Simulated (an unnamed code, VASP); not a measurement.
**Two plane-wave programs on Ag**

Contents of INCAR:

```
SYSTEM = Ag
  ALGO = Normal
  EDIFF = 1E-6
  EDIFFG = -0.04
  ENCUT = 600
  GGA = PE
  IBRION = 2
  ISIF = 3
  ISMEAR = 0
  LASPH = .TRUE.
  LCHARG = .FALSE.
  LREAL = .FALSE.
  LWAVE = .FALSE.
  NELM = 80
  NSW = 90
  PREC = Accurate
  SIGMA = 0.1
```

The input KPOINTS:

```
k-points
0
G
  8 8 4
  0 0 0
```

File POSCAR:

```
Ag
1.0
    2.1631890900      0.0000000000      0.0000000000
    0.0000000000      2.1631890900      0.0000000000
    0.0000000000      0.0000000000      4.5476753700
Ag
2
Direct
    0.5000000000      0.5000000000      0.2439761000
    0.5000000000      0.5000000000      0.7560239000
```

Input for the unnamed code:

```yaml
crystal:
  lattice:
    - [2.16318909, 0.0, 0.0]
    - [0.0, 2.16318909, 0.0]
    - [0.0, 0.0, 4.54767537]
  atoms:
    - { symbol: Ag, position: [0.5, 0.5, 0.2439761] }
    - { symbol: Ag, position: [0.5, 0.5, 0.7560239] }
basis:
  ecutwfc: 420
kpoints:
  mp_grid: { grid: [8, 8, 4] }
hamiltonian:
  xc: pbe
scf:
  occupations: { method: gaussian, width: 0.1 }
  lower_state_search: "off"
output:
  forces: true
  stress: true
  eigenvalues: true
relax:
  adjacent_minimum: "off"
  f_tol: 0.04
  max_steps: 70
  cell: { stress_tol: 0.4 }
```

Alike in both runs: task relaxation of cell and atoms; functional PBE; k mesh 8 × 8 × 4; occupations gaussian, width 0.1 eV; no spin polarisation.

|  | VASP | unnamed code |
| --- | --- | --- |
| version | VASP 6.6.1 | unnamed code |
| potentials or method | VASP PAW PBE potentials, release 64 (Ag), cutoff 600 eV | scalar-relativistic, plane waves, PAW |
| valence electrons in the cell | 22 | 38 |

|  | VASP | unnamed code | unnamed code less VASP |
| --- | --- | --- | --- |
| gap on the k mesh at the Fermi level, each at its own relaxed structure (eV) | none | none | - |
| relaxed volume (Å³/atom) | 20.70 | 20.89 | +0.186 |
| relaxed cell length with the largest relative difference (Å) | 5.492 | 5.508 | +0.0164 |

A gap of «none» marks a metal or a gap that the smearing closes. VASP's potentials hold 22 valence electrons a cell and the unnamed code's 38, so a difference there can come from the potentials and not from the codes.

The k mesh is coarse, so the values compare programs but aren't converged. Noted on VASP's run: the volume moved by over 15 %.

Cost of the runs:

|  | unnamed code | VASP |
| --- | --- | --- |
| wall time | 43 s | not given |
| run on | 1 thread | 1 core |
| processor | Intel Xeon at 2.5 GHz (Skylake/Cascade Lake) | Intel Xeon Platinum 8488C (Sapphire Rapids) |
| launch command | `dft run input.yaml --threads 1 --pin off --max-ram 2560MiB --backend cpu --events-out ev --progress --plain --runs-dir out` | `mpirun -np 1 vasp_std > vasp.out` |

Each run was timed once on a host shared with other jobs, which can slow it. The unnamed code's time covers its whole relaxation, of 13 steps. The unnamed code was a development build.
